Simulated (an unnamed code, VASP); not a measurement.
SbAu2 in VASP and in the unnamed code

```
Sb Au
1.0
     4.66675    0.00000    0.00000
    -2.33337    4.04152    0.00000
     0.00000    0.00000    3.51605
Sb Au
1 2
Direct
  0.00000 0.00000 0.00000
  0.33333 0.66667 0.50000
  0.66667 0.33333 0.50000
```

Alike in both runs: task relaxation of cell and atoms; functional PBE; k mesh 6 × 6 × 6; occupations gaussian, width 0.1 eV; no spin polarisation.

|  | VASP | unnamed code |
| --- | --- | --- |
| version | VASP 6.6.1 | unnamed code |
| potentials or method | VASP PAW PBE potentials, release 64 (Sb, Au) | scalar-relativistic, plane waves, PAW |
| plane-wave cutoff (eV) | 600 | 420 |
| valence electrons in the cell | 27 | 53 |

The unnamed code gave:

- gap on the k mesh at the Fermi level, each at its own relaxed structure (eV): none
- relaxed volume (Å³/atom): 21.10
- relaxed length of the cell vector where the two differ most in proportion (Å): 3.077

Question: Estimate VASP's values.

Answer: gap on the k mesh at the Fermi level, each at its own relaxed structure (eV): none; relaxed volume (Å³/atom): 21.08; relaxed length of the cell vector where the two differ most in proportion (Å): 3.105.

A gap of «none» marks a metal or a gap that the smearing closes. VASP's potentials hold 27 valence electrons a cell and the unnamed code's 53, so a difference there can come from the potentials and not from the codes.

Neither program's run includes spin-orbit coupling.

How long it took:

- unnamed code: 13 s of wall time on 1 thread of an Arm Neoverse V2, started by `dft run input.yaml --threads 1 --pin off --max-ram 2560MiB --backend cpu --events-out ev --progress --plain --runs-dir out`.

Each run was timed once on a shared host, so it is rough. The unnamed code's time covers its whole relaxation, of 5 steps. The unnamed code was a development build. These times show the scale of the cost.
